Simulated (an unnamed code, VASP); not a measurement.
## One calculation of Al2Cu, two programs

```
Al Cu
1.0
     5.97319    0.30197    0.70244
     0.34495    4.78700    0.34225
     0.63267    0.35378    4.59586
Al Cu
6 3
Direct
  0.26131 0.03734 0.38119
  0.72703 0.85618 0.25099
  0.61102 0.41534 0.04064
  0.49095 0.96691 0.80812
  0.16163 0.60710 0.11090
  0.83216 0.29670 0.49650
  0.93127 0.73767 0.69831
  0.04978 0.17297 0.92793
  0.37830 0.49268 0.57501
```

Alike in both runs: functional PBEsol; k mesh 4 × 5 × 5; occupations gaussian, width 0.1 eV; no spin polarisation.

The unnamed code relaxed the structure, and its values are those at the end. VASP's run is a single point on that final structure, the one shown.

```csv
,VASP,unnamed code
version,VASP 6.6.1,unnamed code
potentials or method,"VASP PAW PBE potentials, release 64 (Al, Cu)","scalar-relativistic, plane waves, PAW"
plane-wave cutoff (eV),520,420
valence electrons in the cell,51,75
```

|  | VASP | unnamed code | unnamed code less VASP |
| --- | --- | --- | --- |
| gap on the k mesh at the Fermi level (eV) | none | none | - |
| rms of the force components (eV/Å) | 0.005 | 0.001 | -0.0038 |

VASP's potentials were made for PBE, not for PBEsol. A gap of «none» marks a metal or a gap that the smearing closes. With one functional, cell and mesh, what is left measures potentials, basis and numerics. VASP's potentials hold 51 valence electrons a cell and the unnamed code's 75, so a difference there can come from the potentials and not from the codes.

Run times:

|  | unnamed code | VASP |
| --- | --- | --- |
| wall time | 284 s | not given |
| run on | 2 threads | 1 core |
| processor | Intel Xeon at 2.5 GHz (Skylake/Cascade Lake) | AMD EPYC 9R45 (Zen 5) |
| launch command | `dft run input.yaml --threads 2 --pin off --max-ram 5120MiB --backend cpu --events-out ev --progress --plain --runs-dir out` | `mpirun -np 1 vasp_std > vasp.out` |

Each time is that of a single run on a host shared with other jobs, which can slow it. The unnamed code's time covers its whole relaxation, of 9 steps. The unnamed code was a development build. These times show the scale of the cost.
